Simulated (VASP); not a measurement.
# MoSeS in VASP: single point with PBEsol+D4

Aim: the single point of MoSeS with PBEsol+D4.

Program: VASP 6.6.1. These are calculated values, not measurements. Logs are shortened: lines on timing, memory, paths and dates and some standing lists are left out, and cuts for length are marked.

## Step 1: The cell of the first run

The cell holds a slab with vacuum, 3 atoms: a = 3.185 Å, b = 3.185 Å, c = 27.694 Å, α = 90.00°, β = 90.00°, γ = 120.00°.

## Step 2: Single point, PBEsol+D4

File INCAR:

```
PREC = Accurate
ENCUT = 400
EDIFF = 1E-6
ISMEAR = 0
SIGMA = 0.04
LREAL = False
LASPH = True
NELM = 120
ALGO = Normal
ISIF = 2
LWAVE = False
LCHARG = True
LDIPOL = True
IDIPOL = 3
DIPOL = 0.5 0.5 0.655
GGA = PS
IVDW = 13
LELF = True
LVHAR = True
LVACPOTAV = True
NBANDS = 20
GGA_COMPAT = False
NELMDL = -8
```

File KPOINTS:

```
regular mesh
0
Gamma
  12 12 1
```

File POSCAR:

```
MoSeS
1.0
    3.1854252568      0.0000000000      0.0000000000
   -1.5927126284      2.7586591943      0.0000000000
    0.0000000000      0.0000000000     27.6940224678
S Mo Se
1 1 1
Direct
    0.6666666667      0.3333333333      0.5953500184
    0.3333333333      0.6666666667      0.6541830245
    0.6666666667      0.3333333333      0.7155539648
```

Potentials or basis: VASP PAW PBE potentials, release 64 (S, Mo_sv, Se).

On the command line:

```
cat potpaw_PBE.64/S/POTCAR potpaw_PBE.64/Mo_sv/POTCAR potpaw_PBE.64/Se/POTCAR > POTCAR
mpirun -np 1 vasp_std > vasp.out
```

OUTCAR:

```text
PREC = Accurate
   ENCUT = 400
   EDIFF = 1E-6
   ISMEAR = 0
   LREAL = False
   LASPH = True
   NELM = 120
   ISIF = 2
   GGA = PS
   IVDW = 13
   NELMDL = -8

 ion  position               nearest neighbor table
   1  0.667  0.333  0.595-   2 2.46   2 2.46   2 2.46
   2  0.333  0.667  0.654-   1 2.46   1 2.46   1 2.46   3 2.50   3 2.50   3 2.50
   3  0.667  0.333  0.716-   2 2.50   2 2.50   2 2.50

  LATTYP: Found a hexagonal cell.
 ALAT       =     3.1854252568
 C/A-ratio  =     8.6939796841

  Lattice vectors:

 A1 = (   3.1854252568,   0.0000000000,   0.0000000000)
 A2 = (  -1.5927126284,   2.7586591943,   0.0000000000)
 A3 = (   0.0000000000,   0.0000000000,  27.6940224678)

Analysis of symmetry for initial positions (statically):
=====================================================================
 Subroutine PRICEL returns:
 Original cell was already a primitive cell.

 Routine SETGRP: Setting up the symmetry group for a
 hexagonal supercell.

 Subroutine GETGRP returns: Found  6 space group operations
 (whereof  6 operations were pure point group operations)
 out of a pool of 24 trial point group operations.

The static configuration has the point symmetry C_3v.

Analysis of symmetry for dynamics (positions and initial velocities):
=====================================================================
 Subroutine PRICEL returns:
 Original cell was already a primitive cell.

 Routine SETGRP: Setting up the symmetry group for a
 hexagonal supercell.

 Subroutine GETGRP returns: Found  6 space group operations
 (whereof  6 operations were pure point group operations)
 out of a pool of 24 trial point group operations.

The dynamic configuration has the point symmetry C_3v.

 Subroutine INISYM returns: Found  6 space group operations
 (whereof  6 operations are pure point group operations),
 and found     1 'primitive' translations

----------------------------------------------------------------------------------------

                                     Primitive cell

  volume of cell :     243.3613

  direct lattice vectors                    reciprocal lattice vectors
     3.185425257  0.000000000  0.000000000     0.313929827  0.181247470  0.000000000
    -1.592712628  2.758659194  0.000000000     0.000000000  0.362494940  0.000000000
     0.000000000  0.000000000 27.694022468     0.000000000  0.000000000  0.036108875

  length of vectors
     3.185425257  3.185425257 27.694022468     0.362494940  0.362494940  0.036108875

  position of ions in fractional coordinates (direct lattice)
     0.666666667  0.333333333  0.595350018
     0.333333333  0.666666667  0.654183024
     0.666666667  0.333333333  0.715553965

  ion indices of the primitive-cell ions
   primitive index   ion index
                 1           1
                 2           2
                 3           3

----------------------------------------------------------------------------------------

 KPOINTS: regular mesh

Automatic generation of k-mesh.
 Grid dimensions read from file:
 generate k-points for:   12   12    1

 Generating k-lattice:

  Cartesian coordinates                     Fractional coordinates (reciprocal lattice)
     0.026160819  0.015103956  0.000000000     0.083333333  0.000000000  0.000000000
     0.000000000  0.030207912  0.000000000     0.000000000  0.083333333  0.000000000
     0.000000000  0.000000000  0.036108875     0.000000000  0.000000000  1.000000000

  Length of vectors
     0.030207912  0.030207912  0.036108875

  Shift w.r.t. Gamma in fractional coordinates (k-lattice)
     0.000000000  0.000000000  0.000000000

 Subroutine IBZKPT returns following result:
 ===========================================

 Found     19 irreducible k-points:

 Following reciprocal coordinates:
            Coordinates               Weight
  0.000000  0.000000  0.000000      1.000000
  0.083333 -0.000000  0.000000      6.000000
  0.166667  0.000000  0.000000      6.000000
  0.250000 -0.000000  0.000000      6.000000
  0.333333  0.000000  0.000000      6.000000
  0.416667 -0.000000  0.000000      6.000000
[... 11 lines left out ...]
  0.333333  0.250000  0.000000     12.000000
  0.333333  0.333333  0.000000      2.000000
   k-points           NKPTS =     19   k-points in BZ     NKDIM =     19   number of bands    NBANDS=     20
   number of dos      NEDOS =    301   number of ions     NIONS =      3
   total plane-waves  NPLWV = 110592
   dimension x,y,z NGX =    24 NGY =   24 NGZ =  192
   dimension x,y,z NGXF=    48 NGYF=   48 NGZF=  384
   ions per type =               1   1   1
   NGX,Y,Z   is equivalent  to a cutoff of  12.53, 12.53, 11.53 a.u.
   NGXF,Y,Z  is equivalent  to a cutoff of  25.05, 25.05, 23.05 a.u.
 SYSTEM =  unknown system
   PREC   = accura    normal or accurate (medium, high low for compatibility)
   ISTART =      0    job   : 0-new  1-cont  2-samecut
   ICHARG =      2    charge: 1-file 2-atom 10-const
   ISPIN  =      1    spin polarized calculation?
   LNONCOLLINEAR =      F non collinear calculations
   LSORBIT =      F    spin-orbit coupling
   LASPH  =      T    aspherical Exc in radial PAW
   ENCUT  =  400.0 eV  29.40 Ry    5.42 a.u.   5.19  5.19 45.16*2*pi/ulx,y,z
   NELM   =    120;   NELMIN=  2; NELMDL= -8     # of ELM steps
   EDIFF  = 0.1E-05   stopping-criterion for ELM
   LREAL  =      F    real-space projection
   EDIFFG = 0.1E-04   stopping-criterion for IOM
   NSW    =      0    number of steps for IOM
   IBRION =     -1    ionic relax: 0-MD 1-quasi-New 2-CG
   NFREE  =      0    steps in history (QN), initial steepest desc. (CG)
   ISIF   =      2    stress and relaxation
   ISYM   =      2    0-nonsym 1-usesym 2-fastsym
   POTIM  = 0.5000    time-step for ionic-motion
   TEBEG  =    0.0;   TEEND  =   0.0 temperature during run
   PSTRESS=    0.0 pullay stress
   NELECT =      26.0000    total number of electrons
   NUPDOWN=      -1.0000    fix difference up-down
   EMIN   =  10.00;   EMAX   =-10.00  energy-range for DOS
   EFERMI =   0.00;   METHOD = LEGACY
   ISMEAR =     0;   SIGMA  =   0.04  broadening in eV -4-tet -1-fermi 0-gaus
   EFERMI_NEDOS =   21; number of points for ismear=-14 and -15
   IALGO  =     38    algorithm
   IMIX   =      4    mixing-type and parameters
     AMIX     =   0.40;   BMIX     =  1.00
     AMIX_MAG =   1.60;   BMIX_MAG =  1.00
  volume/ion in A,a.u.               =      81.12       547.43
  Fermi-wavevector in a.u.,A,eV,Ry     =   0.776811  1.467960  8.210239  0.603436
  Thomas-Fermi vector in A             =   1.879367
   LORBIT       =      0    0 simple, 1 ext, 2 COOP (PROOUT), +10 PAW based schemes
   GGA     = PS    functional components
   LHFCALC =     F    Hartree Fock is set to
   AEXX    =    0.0000 exact exchange contribution
   IVDW    =    13    specifies the selected vdW correction
   LEPSILON=     F    determine dielectric tensor
   LRPA    =     F    only Hartree local field effects (RPA)
 non-spin polarized calculation
 Gauss-broadening in eV      SIGMA  =   0.04
  energy-cutoff  :      400.00
  volume of cell :      243.36
 maximum number of plane-waves:      4459
 NGX is ok and might be reduce to    24
   NGX = 11   NGY = 11   NGZ = 91

 number of electron      26.0000000 magnetization

 dipolmoment           0.000000      0.000000     -0.031380 electrons x Angstroem

 Free energy of the ion-electron system (eV)
  ---------------------------------------------------
  ext. energy  EPLUGINS =         0.00000000
  ---------------------------------------------------
  free energy    TOTEN  =       -22.40086026 eV

  energy without entropy =      -22.40086026  energy(sigma->0) =      -22.40086026

 E-fermi :  -2.4887     XC(G=0):  -2.9050

 val. band max:       -2.7636659981   @ k =   0.3333   0.3333   0.0000
 cond. band min:      -1.1901826729   @ k =   0.1667   0.1667   0.0000
 fundamental gap:      1.5734833252
 Fermi energy:        -2.4886568697

 k-point     1 :       0.0000    0.0000    0.0000
  band No.  band energies     occupation
      1     -63.4974      2.00000
      2     -37.7128      2.00000
      3     -37.4416      2.00000
      4     -37.4416      2.00000
      5     -17.1650      2.00000
      6     -15.8317      2.00000
[... 12 lines left out ...]
     19       2.7192      0.00000
     20       2.7709      0.00000

 k-point     2 :       0.0833   -0.0000    0.0000
  band No.  band energies     occupation
      1     -63.4950      2.00000
      2     -37.7077      2.00000
      3     -37.4664      2.00000
      4     -37.4472      2.00000
      5     -17.0610      2.00000
      6     -15.7733      2.00000
[... 12 lines left out ...]
     19       2.8913      0.00000
     20       2.9098      0.00000

 k-point     3 :       0.1667    0.0000    0.0000
  band No.  band energies     occupation
      1     -63.4882      2.00000
      2     -37.6942      2.00000
      3     -37.5341      2.00000
      4     -37.4628      2.00000
      5     -16.7629      2.00000
      6     -15.6055      2.00000
[... 12 lines left out ...]
     19       3.3076      0.00000
     20       3.3170      0.00000

 k-point     4 :       0.2500   -0.0000    0.0000
  band No.  band energies     occupation
      1     -63.4790      2.00000
      2     -37.6756      2.00000
      3     -37.6254      2.00000
      4     -37.4839      2.00000
      5     -16.3156      2.00000
      6     -15.3534      2.00000
[... 314 lines left out ...]
 k-point    18 :       0.3333    0.2500    0.0000
  band No.  band energies     occupation
      1     -63.4570      2.00000
      2     -37.7414      2.00000
      3     -37.6319      2.00000
      4     -37.6311      2.00000
      5     -15.0130      2.00000
      6     -14.5430      2.00000
[... 12 lines left out ...]
     19       5.0782      0.00000
     20       6.1662      0.00000

 k-point    19 :       0.3333    0.3333    0.0000
  band No.  band energies     occupation
      1     -63.4558      2.00000
      2     -37.7124      2.00000
      3     -37.6758      2.00000
      4     -37.6288      2.00000
      5     -14.9318      2.00000
      6     -14.4796      2.00000
[... 12 lines left out ...]
     19       4.2409      0.00000
     20       6.5270      0.00000

------------------------ aborting loop because EDIFF is reached ----------------------------------------

  DFT-D4 for vdW energy calculation

  Edisp (eV):   -0.53619

  FORCE on cell =-STRESS in cart. coord.  units (eV):
  Direction    XX          YY          ZZ          XY          YZ          ZX
  --------------------------------------------------------------------------------------
  -------------------------------------------------------------------------------------
  Total      -0.92094    -0.92094    -2.76324    -0.00000    -0.00000     0.00000
  in kB      -6.06303    -6.06303   -18.19187    -0.00000    -0.00000     0.00000
  external pressure =      -10.11 kB  Pullay stress =        0.00 kB

 VOLUME and BASIS-vectors are now :
 -----------------------------------------------------------------------------
  energy-cutoff  :      400.00
  volume of cell :      243.36
      direct lattice vectors                 reciprocal lattice vectors
     3.185425257  0.000000000  0.000000000     0.313929827  0.181247470  0.000000000
    -1.592712628  2.758659194  0.000000000     0.000000000  0.362494940  0.000000000
     0.000000000  0.000000000 27.694022468     0.000000000  0.000000000  0.036108875

 POSITION                                       TOTAL-FORCE (eV/Angst)
 -----------------------------------------------------------------------------------
      1.59271      0.91955     16.48764        -0.000000      0.000000      1.545000
     -0.00000      1.83911     18.11696         0.000000     -0.000000     -1.462491
      1.59271      0.91955     19.81657         0.000000     -0.000000     -0.082510
 -----------------------------------------------------------------------------------
    total drift:                                0.000000     -0.000000     -0.000012

  FREE ENERGIE OF THE ION-ELECTRON SYSTEM (eV)
  ---------------------------------------------------
  free  energy   TOTEN  =       -22.9370540063 eV

  energy  without entropy=      -22.9370540063  energy(sigma->0) =      -22.93705401

 vacuum level on the upper side and lower side of the slab         2.467         3.114
```

Wall time 76 s (1 thread of Intel Xeon 8481C, shared host); peak memory 0.33 GiB.

Results:

```yaml
Free_energy: -22.9371 eV
Largest_force: 1.545 eV/Å
Band_gap_on_the_k_mesh: 1.57 eV (least direct gap 1.83 eV)
Dispersion_energy_per_atom: -0.179 eV
```

Forces in eV/Å, atoms in the order of the input:
```
S    0.000  0.000  1.545
Mo   0.000  0.000 -1.462
Se   0.000  0.000 -0.083
```

Levels at points of the mesh, in eV from the valence-band top:
```tsv
k point	band 10	band 11	band 12	band 13	band 14	band 15	band 16	band 17
(0.00, 0.00, 0.00)	-2.15	-1.05	-1.05	-0.46	2.73	2.73	3.33	3.33
(0.50, 0.00, 0.00)	-2.81	-2.13	-0.76	-0.58	2.28	2.60	3.64	4.13
```

Caveat: the PAW data sets were made with another functional, which shifts forces and pressure a little.
